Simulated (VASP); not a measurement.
# MnO (F-43m) in VASP: single point with HSE06

Aim: the single point of MnO with HSE06.

Everything below comes from runs of VASP 6.6.1. Logs are shortened: lines on timing, memory, paths and dates and some standing lists are left out, and cuts for length are marked.

## 1. The cell of the first run

The structure is cubic, space group F-43m (No. 216). Conventional cell: a = 4.873 Å, b = 4.873 Å, c = 4.873 Å, α = 90.00°, β = 90.00°, γ = 90.00°. Mn (site symmetry -43m) has 4 O at 2.11 Å within 2.8 Å. Within 2.8 Å of O (site symmetry -43m) lie 4 Mn at 2.11 Å.

## 2. Single point, HSE06, collinear spin, ferromagnetic start

POSCAR reads:

```
MnO
1.0
    0.0000000000      2.4365134300      2.4365134300
    2.4365134300      0.0000000000      2.4365134300
    2.4365134300      2.4365134300      0.0000000000
Mn O
1 1
Direct
    0.0000000000      0.0000000000      0.0000000000
    0.2500000000      0.2500000000      0.2500000000
```

INCAR.step1 reads:

```
ALGO     = Normal         # electronic algorithm
EDIFF    = 1E-5           # SCF threshold, eV
ENCUT    = 520            # plane-wave cutoff, eV
GGA      = PE             # functional
ISIF     = 2              # what is computed and relaxed
ISMEAR   = -1             # smearing method
ISPIN    = 2              # spin polarisation
LASPH    = T              # aspherical terms in the spheres
LCHARG   = F              # write CHGCAR
LMAXMIX  = 4              # l up to which the mixer works
LORBIT   = 11             # projections on sites
LREAL    = F              # projectors in reciprocal space
LWAVE    = T              # write WAVECAR
MAGMOM   = 4 0            # initial moments
NBANDS   = 20             # bands
NELM     = 150            # most SCF steps
PREC     = Accurate       # precision mode
SIGMA    = 0.05           # smearing width, eV
```

INCAR.step2 reads:

```
ALGO     = Normal         # electronic algorithm
EDIFF    = 1E-7           # SCF threshold, eV
ENCUT    = 520            # plane-wave cutoff, eV
GGA      = PE             # functional
HFSCREEN = 0.2079         # screening, 1/A
ISIF     = 2              # what is computed and relaxed
ISMEAR   = -1             # smearing method
ISPIN    = 2              # spin polarisation
ISTART   = 1            
LASPH    = T              # aspherical terms in the spheres
LCHARG   = F              # write CHGCAR
LHFCALC  = T              # exact exchange
LMAXMIX  = 4              # l up to which the mixer works
LORBIT   = 11             # projections on sites
LREAL    = F              # projectors in reciprocal space
LWAVE    = F              # write WAVECAR
MAGMOM   = 4 0            # initial moments
NBANDS   = 20             # bands
NELM     = 150            # most SCF steps
PREC     = Accurate       # precision mode
PRECFOCK = Normal       
SIGMA    = 0.05           # smearing width, eV
```

KPOINTS reads:

```
k-points
0
Gamma
  5 5 5
```

Potentials or basis: VASP PAW PBE potentials, release 64 (Mn_pv, O).

On the command line:

```sh
cat potpaw_PBE.64/Mn_pv/POTCAR potpaw_PBE.64/O/POTCAR > POTCAR
cp INCAR.step1 INCAR
mpirun -np 1 vasp_std > vasp.out
cp INCAR.step2 INCAR
mpirun -np 1 vasp_std > vasp.out
```

OUTCAR:

```text
EDIFF = 1E-7
   ENCUT = 520
   GGA = PE
   HFSCREEN = 0.2079
   ISIF = 2
   ISMEAR = -1
   ISPIN = 2
   ISTART = 1
   LASPH = T
   LHFCALC = T
   LORBIT = 11
   LREAL = F
   NELM = 150
   PREC = Accurate
   PRECFOCK = Normal

 ion  position               nearest neighbor table
   1  0.000  0.000  0.000-   2 2.11   2 2.11   2 2.11   2 2.11
   2  0.250  0.250  0.250-   1 2.11   1 2.11   1 2.11   1 2.11

  LATTYP: Found a face centered cubic cell.
 ALAT       =     4.8730268600

  Lattice vectors:

 A1 = (   0.0000000000,   2.4365134300,   2.4365134300)
 A2 = (   2.4365134300,   0.0000000000,   2.4365134300)
 A3 = (   2.4365134300,   2.4365134300,   0.0000000000)

Analysis of symmetry for initial positions (statically):
=====================================================================
 Subroutine PRICEL returns:
 Original cell was already a primitive cell.

 Routine SETGRP: Setting up the symmetry group for a
 face centered cubic supercell.

 Subroutine GETGRP returns: Found 24 space group operations
 (whereof 24 operations were pure point group operations)
 out of a pool of 48 trial point group operations.

The static configuration has the point symmetry T_d .

Analysis of symmetry for dynamics (positions and initial velocities):
=====================================================================
 Subroutine PRICEL returns:
 Original cell was already a primitive cell.

 Routine SETGRP: Setting up the symmetry group for a
 face centered cubic supercell.

 Subroutine GETGRP returns: Found 24 space group operations
 (whereof 24 operations were pure point group operations)
 out of a pool of 48 trial point group operations.

The dynamic configuration has the point symmetry T_d .

Analysis of structural, dynamic, and magnetic symmetry:
=====================================================================
 Subroutine PRICEL returns:
 Original cell was already a primitive cell.

 Routine SETGRP: Setting up the symmetry group for a
 face centered cubic supercell.

 Subroutine GETGRP returns: Found 24 space group operations
 (whereof 24 operations were pure point group operations)
 out of a pool of 48 trial point group operations.

The overall configuration has the point symmetry T_d .

 Subroutine INISYM returns: Found 24 space group operations
 (whereof 24 operations are pure point group operations),
 and found     1 'primitive' translations

----------------------------------------------------------------------------------------

                                     Primitive cell

  volume of cell :      28.9292

  direct lattice vectors                    reciprocal lattice vectors
     0.000000000  2.436513430  2.436513430    -0.205211264  0.205211264  0.205211264
     2.436513430  0.000000000  2.436513430     0.205211264 -0.205211264  0.205211264
     2.436513430  2.436513430  0.000000000     0.205211264  0.205211264 -0.205211264

  length of vectors
     3.445750338  3.445750338  3.445750338     0.355436335  0.355436335  0.355436335

  position of ions in fractional coordinates (direct lattice)
     0.000000000  0.000000000  0.000000000
     0.250000000  0.250000000  0.250000000

  ion indices of the primitive-cell ions
   primitive index   ion index
                 1           1
                 2           2

----------------------------------------------------------------------------------------

 KPOINTS: k-points

Automatic generation of k-mesh.
 Grid dimensions read from file:
 generate k-points for:    5    5    5

 Generating k-lattice:

  Cartesian coordinates                     Fractional coordinates (reciprocal lattice)
    -0.041042253  0.041042253  0.041042253     0.200000000  0.000000000  0.000000000
     0.041042253 -0.041042253  0.041042253     0.000000000  0.200000000  0.000000000
     0.041042253  0.041042253 -0.041042253     0.000000000  0.000000000  0.200000000

  Length of vectors
     0.071087267  0.071087267  0.071087267

  Shift w.r.t. Gamma in fractional coordinates (k-lattice)
     0.000000000  0.000000000  0.000000000

 Subroutine IBZKPT returns following result:
 ===========================================

 Found     10 irreducible k-points:

 Following reciprocal coordinates:
            Coordinates               Weight
  0.000000  0.000000  0.000000      1.000000
  0.200000  0.000000  0.000000      8.000000
  0.400000  0.000000  0.000000      8.000000
  0.200000  0.200000  0.000000      6.000000
  0.400000  0.200000  0.000000     24.000000
 -0.400000  0.200000  0.000000     24.000000
 -0.200000  0.200000  0.000000     12.000000
  0.400000  0.400000  0.000000      6.000000
 -0.400000  0.400000  0.000000     12.000000
 -0.400000  0.400000  0.200000     24.000000
   k-points           NKPTS =     10   k-points in BZ     NKDIM =    125   number of bands    NBANDS=     20
   number of dos      NEDOS =    301   number of ions     NIONS =      2
   total plane-waves  NPLWV =  21952
   dimension x,y,z NGX =    28 NGY =   28 NGZ =   28
   dimension x,y,z NGXF=    56 NGYF=   56 NGZF=   56
   ions per type =               1   1
   NGX,Y,Z   is equivalent  to a cutoff of  13.51, 13.51, 13.51 a.u.
   NGXF,Y,Z  is equivalent  to a cutoff of  27.02, 27.02, 27.02 a.u.
 SYSTEM =  unknown system
   PREC   = accura    normal or accurate (medium, high low for compatibility)
   ISTART =      1    job   : 0-new  1-cont  2-samecut
   ICHARG =      0    charge: 1-file 2-atom 10-const
   ISPIN  =      2    spin polarized calculation?
   LNONCOLLINEAR =      F non collinear calculations
   LSORBIT =      F    spin-orbit coupling
   LASPH  =      T    aspherical Exc in radial PAW
   ENCUT  =  520.0 eV  38.22 Ry    6.18 a.u.   6.41  6.41  6.41*2*pi/ulx,y,z
   NELM   =    150;   NELMIN=  2; NELMDL=  0     # of ELM steps
   EDIFF  = 0.1E-06   stopping-criterion for ELM
   LREAL  =      F    real-space projection
   EDIFFG = 0.1E-05   stopping-criterion for IOM
   NSW    =      0    number of steps for IOM
   IBRION =     -1    ionic relax: 0-MD 1-quasi-New 2-CG
   NFREE  =      0    steps in history (QN), initial steepest desc. (CG)
   ISIF   =      2    stress and relaxation
   ISYM   =      3    0-nonsym 1-usesym 2-fastsym
   POTIM  = 0.5000    time-step for ionic-motion
   TEBEG  =    0.0;   TEEND  =   0.0 temperature during run
   PSTRESS=    0.0 pullay stress
   NELECT =      19.0000    total number of electrons
   NUPDOWN=      -1.0000    fix difference up-down
   EMIN   =  10.00;   EMAX   =-10.00  energy-range for DOS
   EFERMI =   0.00;   METHOD = LEGACY
   ISMEAR =    -1;   SIGMA  =   0.05  broadening in eV -4-tet -1-fermi 0-gaus
   EFERMI_NEDOS =   21; number of points for ismear=-14 and -15
   IALGO  =     38    algorithm
   IMIX   =      1    mixing-type and parameters
     AMIX     =   0.40;   BMIX     =  1.00
     AMIX_MAG =   1.60;   BMIX_MAG =  1.00
  volume/ion in A,a.u.               =      14.46        97.61
  Fermi-wavevector in a.u.,A,eV,Ry     =   1.423029  2.689136 27.551972  2.025013
  Thomas-Fermi vector in A             =   2.543670
   LORBIT       =     11    0 simple, 1 ext, 2 COOP (PROOUT), +10 PAW based schemes
   GGA     = PE    functional components
   LHFCALC =     T    Hartree Fock is set to
   PRECFOCK=normal    Normal, Fast or Accurate (Low or Medium for compatibility)
   ENCUT4O =  -1.0   cutoff for four orbital integrals eV
   NKREDX  =     1    reduce k-point grid by
   NKREDY  =     1    reduce k-point grid by
   NKREDZ  =     1    reduce k-point grid by
   AEXX    =    0.2500 exact exchange contribution
   HFSCREEN=    0.2079 screening length (either q_TF or 0.3 A-1)
   HFSCREENC=   0.2079 screening length for correlation (either q_TF or 0.3 A-1)
   ENCUTFOCK=  -1.0 apply spherical cutoff to Coloumb kernel
   IVDW    =     0    specifies the selected vdW correction
   LEPSILON=     F    determine dielectric tensor
   LRPA    =     F    only Hartree local field effects (RPA)
 spin polarized calculation
  energy-cutoff  :      520.00
  volume of cell :       28.93
 maximum number of plane-waves:       794
 NGX is ok and might be reduce to    28

 number of electron      19.0000008 magnetization       4.9999818

 Free energy of the ion-electron system (eV)
  ---------------------------------------------------
  ext. energy  EPLUGINS =         0.00000000
  ---------------------------------------------------
  free energy    TOTEN  =       -23.66473873 eV

  energy without entropy =      -23.66461956  energy(sigma->0) =      -23.66467915

 E-fermi :   3.6548     XC(G=0):  -8.3178

 val. band max:        3.4208368847   @ k =   0.0000   0.0000   0.0000
 cond. band min:       3.8309948212   @ k =   0.0000   0.0000   0.0000
 fundamental gap:      0.4101579364
 Fermi energy:         3.6547946297

 spin component 1

 k-point     1 :       0.0000    0.0000    0.0000
  band No.  band energies     occupation
      1     -50.1351      1.00000
      2     -50.1351      1.00000
      3     -50.1351      1.00000
      4     -16.8740      1.00000
      5      -2.5078      1.00000
      6      -2.5078      1.00000
[... 12 lines left out ...]
     19      22.3345      0.00000
     20      22.3345      0.00000

 k-point     2 :       0.2000    0.0000    0.0000
  band No.  band energies     occupation
      1     -50.1432      1.00000
      2     -50.1365      1.00000
      3     -50.1365      1.00000
      4     -16.7301      1.00000
      5      -2.7747      1.00000
      6      -2.3716      1.00000
[... 176 lines left out ...]
 k-point    10 :      -0.4000    0.4000    0.2000
  band No.  band energies     occupation
      1     -50.1538      1.00000
      2     -50.1474      1.00000
      3     -50.1427      1.00000
      4     -16.3617      1.00000
      5      -2.7145      1.00000
      6      -2.0183      1.00000
[... 12 lines left out ...]
     19      25.7651      0.00000
     20      27.2320      0.00000
 Fermi energy:         3.6547946297

 spin component 2

 k-point     1 :       0.0000    0.0000    0.0000
  band No.  band energies     occupation
      1     -43.3915      1.00000
      2     -43.3915      1.00000
      3     -43.3915      1.00000
      4     -16.4314      1.00000
      5      -0.3392      1.00000
      6      -0.3392      1.00000
[... 12 lines left out ...]
     19      23.9982      0.00000
     20      23.9982      0.00000

 k-point     2 :       0.2000    0.0000    0.0000
  band No.  band energies     occupation
      1     -43.4049      1.00000
      2     -43.3937      1.00000
      3     -43.3937      1.00000
      4     -16.2862      1.00000
      5      -1.0886      1.00000
      6      -0.2930      1.00000
[... 176 lines left out ...]
 k-point    10 :      -0.4000    0.4000    0.2000
  band No.  band energies     occupation
      1     -43.4228      1.00000
      2     -43.4115      1.00000
      3     -43.4042      1.00000
      4     -15.9097      1.00000
      5      -1.4419      1.00000
      6      -0.7859      1.00000
[... 12 lines left out ...]
     19      26.8905      0.00000
     20      27.9836      0.00000

------------------------ aborting loop because EDIFF is reached ----------------------------------------

  FORCE on cell =-STRESS in cart. coord.  units (eV):
  Direction    XX          YY          ZZ          XY          YZ          ZX
  --------------------------------------------------------------------------------------
  -------------------------------------------------------------------------------------
  Total       -0.9835269     -0.9835269     -0.9835269      0.0000000      0.0000000     -0.0000000
  in kB      -54.4703819    -54.4703819    -54.4703819      0.0000000      0.0000000     -0.0000000
  external PRESSURE =     -54.4703819 kB  Pullay stress =       0.0000000 kB

 VOLUME and BASIS-vectors are now :
 -----------------------------------------------------------------------------
  energy-cutoff  :      520.00
  volume of cell :       28.93
      direct lattice vectors                 reciprocal lattice vectors
     0.000000000  2.436513430  2.436513430    -0.205211264  0.205211264  0.205211264
     2.436513430  0.000000000  2.436513430     0.205211264 -0.205211264  0.205211264
     2.436513430  2.436513430  0.000000000     0.205211264  0.205211264 -0.205211264

 POSITION                                       TOTAL-FORCE (eV/Angst)
 -----------------------------------------------------------------------------------
      0.00000      0.00000      0.00000        -0.000000     -0.000000     -0.000000
      1.21826      1.21826      1.21826         0.000000      0.000000      0.000000
 -----------------------------------------------------------------------------------
    total drift:                               -0.000004     -0.000001     -0.000002

  FREE ENERGIE OF THE ION-ELECTRON SYSTEM (eV)
  ---------------------------------------------------
  free  energy   TOTEN  =       -23.6647387342 eV

  energy  without entropy=      -23.6646195647  energy(sigma->0) =      -23.66467915

 total charge

# of ion       s       p       d       tot
------------------------------------------
    1        0.215   6.194   4.913  11.323
    2        1.550   3.474   0.000   5.024
--------------------------------------------------
tot          1.765   9.669   4.913  16.347

 magnetization (x)

# of ion       s       p       d       tot
------------------------------------------
    1        0.026   0.045   4.494   4.565
    2        0.013   0.125   0.000   0.138
--------------------------------------------------
tot          0.039   0.170   4.494   4.703
```

It took 70 min on 1 thread of Intel Xeon 8259CL, shared host; peak memory 0.28 GiB.

What came out:

```yaml
Free_energy: -23.6647 eV
Pressure: -5.4 GPa
Band_gap_on_the_k_mesh: 0.41 eV
Net_moment: 5.00 μB per cell
Site_moments: Mn +4.57; O +0.14 μB
Valence_electrons_inside_the_program's_atomic_spheres: Mn 11.32; O 5.02
```

Levels at points of the mesh, in eV from the valence-band top:
Spin up:
```csv
k point,band 10,band 11,band 12,band 13,band 14,band 15
"(0.00, 0.00, 0.00)",0.00,0.00,0.00,0.41,13.97,13.97
```
Spin down:
```
           k point  band 5  band 6  band 7  band 8  band 9  band 10
(0.00, 0.00, 0.00)   -3.76   -3.76   -3.76    1.70    5.22     5.22
```

Caveat: the k points lie up to 0.45 Å⁻¹ apart; the PAW data sets were made with another functional, which shifts forces and pressure a little; a cell with one magnetic atom can't hold antiferromagnetic order, which such compounds often take.
